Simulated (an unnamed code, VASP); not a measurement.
# Two plane-wave programs on Ge2Sb2Te5

File INCAR:

```
SYSTEM = Ge2Sb2Te5
  ALGO = Normal
  EDIFF = 1E-6
  EDIFFG = -0.01
  ENCUT = 600
  GGA = PS
  IBRION = 2
  ISIF = 3
  ISMEAR = -1
  LASPH = .True.
  LCHARG = .False.
  LREAL = .False.
  LWAVE = .False.
  NELM = 60
  NSW = 60
  PREC = Accurate
  SIGMA = 0.05
```

The input KPOINTS:

```
k-points
0
Gamma
  7 7 2
  0 0 0
```

Contents of POSCAR:

```
Ge2Sb2Te5
1.0
    4.2940644248      0.0000000000      0.0000000000
   -2.1470322124      3.7187688774      0.0000000000
    0.0000000000      0.0000000000     17.1013460000
Te Sb Ge
5 2 2
Direct
    0.6666666667      0.3333333333      0.4198920000
    0.3333333333      0.6666666667      0.5801080000
    0.3333333333      0.6666666667      0.2015420000
    0.6666666667      0.3333333333      0.7984580000
    0.0000000000      0.0000000000      0.0000000000
    0.0000000000      0.0000000000      0.3200680000
    0.0000000000      0.0000000000      0.6799320000
    0.6666666667      0.3333333333      0.1028950000
    0.3333333333      0.6666666667      0.8971050000
```

The input input.yaml:

```yaml
crystal:
  lattice:
    - [4.2940644248, 0.0, 0.0]
    - [-2.1470322124, 3.7187688774, 0.0]
    - [0.0, 0.0, 17.101346]
  atoms:
    - { symbol: Te, position: [0.6666666667, 0.3333333333, 0.419892] }
    - { symbol: Te, position: [0.3333333333, 0.6666666667, 0.580108] }
    - { symbol: Te, position: [0.3333333333, 0.6666666667, 0.201542] }
    - { symbol: Te, position: [0.6666666667, 0.3333333333, 0.798458] }
    - { symbol: Te, position: [0.0, 0.0, 0.0] }
    - { symbol: Sb, position: [0.0, 0.0, 0.320068] }
    - { symbol: Sb, position: [0.0, 0.0, 0.679932] }
    - { symbol: Ge, position: [0.6666666667, 0.3333333333, 0.102895] }
    - { symbol: Ge, position: [0.3333333333, 0.6666666667, 0.897105] }
hamiltonian:
  xc: pbesol
  pseudopotentials: { kind: paw }
kpoints:
  mp_grid: { grid: [7, 7, 2] }
scf:
  occupations: { method: fermi_dirac, width: 0.05 }
output:
  forces: true
  stress: true
  eigenvalues: true
relax:
  f_tol: 0.01
  max_steps: 40
  cell: { stress_tol: 0.05 }
```

Alike in both runs: task relaxation of cell and atoms; functional PBEsol; k mesh 7 × 7 × 2; occupations fermi-dirac, width 0.05 eV; no spin polarisation.

|  | VASP | unnamed code |
| --- | --- | --- |
| version | VASP 6.6.1 | unnamed code |
| potentials or method | VASP PAW PBE potentials, release 64 (Te, Sb, Ge_d) | unnamed-code PAW |
| plane-wave cutoff (eV) | 600 | 420 |
| valence electrons in the cell | 68 | 138 |

|  | VASP | unnamed code | unnamed code less VASP |
| --- | --- | --- | --- |
| gap on the k mesh at the Fermi level, each at its own relaxed structure (eV) | 0.14 | 0.16 | +0.020 |
| relaxed volume (Å³/atom) | 29.00 | 29.00 | -0.003 |
| relaxed length of the cell vector where the two differ most in proportion (Å) | 16.883 | 16.879 | -0.0045 |

VASP's potentials were made for PBE, not for PBEsol. VASP's potentials hold 68 valence electrons a cell and the unnamed code's 138, so a difference there can come from the potentials and not from the codes.

Spin-orbit coupling is off throughout. Noted on the unnamed code's run: odd divisions of the mesh miss points on the zone boundary, where band edges often lie, so the gap on the mesh can be too wide; the plane-wave basis is chosen anew once the cell has moved, so the energies of steps on either side of that aren't comparable.

Time and hardware:

- unnamed code: 32 s of wall time on 4 threads of an Arm Neoverse V2, started by `dft run input.yaml --threads 4 --pin off --max-ram 11264MiB --backend cpu --events-out ev --progress --plain --runs-dir out`.

Each time is that of a single run on a shared host, so it is rough. The unnamed code's time covers its whole relaxation, of 5 steps. The unnamed code was a development build.
